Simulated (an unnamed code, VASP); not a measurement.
**One calculation of Te2Mo, two programs**

```xyz
3
Lattice="1.7500 1.0103 7.0361 -1.7500 1.0103 7.0361 0.0000 -2.0207 7.0361" Properties=species:S:1:pos:R:3 pbc="T T T"
Mo    0.0000    0.0000   21.1027
Te    0.0000    0.0000    8.8335
Te    0.0000    0.0000    5.2304
```

Alike in both runs: functional PBEsol; k mesh 12 × 12 × 12; occupations gaussian, width 0.02 eV; no spin polarisation.

The unnamed code relaxed the structure, and its values are those at the end. VASP's run is a single point on that final structure, the one shown.

```csv
,VASP,unnamed code
version,VASP 6.6.1,unnamed code
potentials or method,"VASP PAW PBE potentials, release 64 (Mo_sv, Te)","scalar-relativistic, plane waves, PAW"
plane-wave cutoff (eV),520,420
valence electrons in the cell,26,46
```

|  | VASP | unnamed code | unnamed code less VASP |
| --- | --- | --- | --- |
| gap on the k mesh at the Fermi level (eV) | 0.81 | 0.82 | +0.006 |
| least direct gap on the mesh (eV) | 1.17 | 1.17 | +0.001 |
| pressure (GPa) | 0.1 | 0.0 | -0.12 |
| rms of the force components (eV/Å) | 0.014 | 0.000 | -0.0140 |

VASP's potentials were made for PBE, not for PBEsol. VASP's potentials hold 26 valence electrons a cell and the unnamed code's 46, so a difference there can come from the potentials and not from the codes.

Spin-orbit coupling is off throughout.

Run times:

|  | unnamed code | VASP |
| --- | --- | --- |
| wall time | 234 s | not given |
| run on | 1 thread | 1 core |
| processor | Intel Xeon Platinum 8259CL (Skylake/Cascade Lake) | AMD EPYC 7R43 (Zen 3) |
| launch command | `dft run input.yaml --threads 1 --pin off --max-ram 2560MiB --backend cpu --events-out ev --progress --plain --runs-dir out` | `mpirun -np 1 vasp_std > vasp.out` |

Each time is that of a single run on a host shared with other jobs, which can slow it. The unnamed code's time covers its whole relaxation, of 4 steps. The unnamed code was a development build.
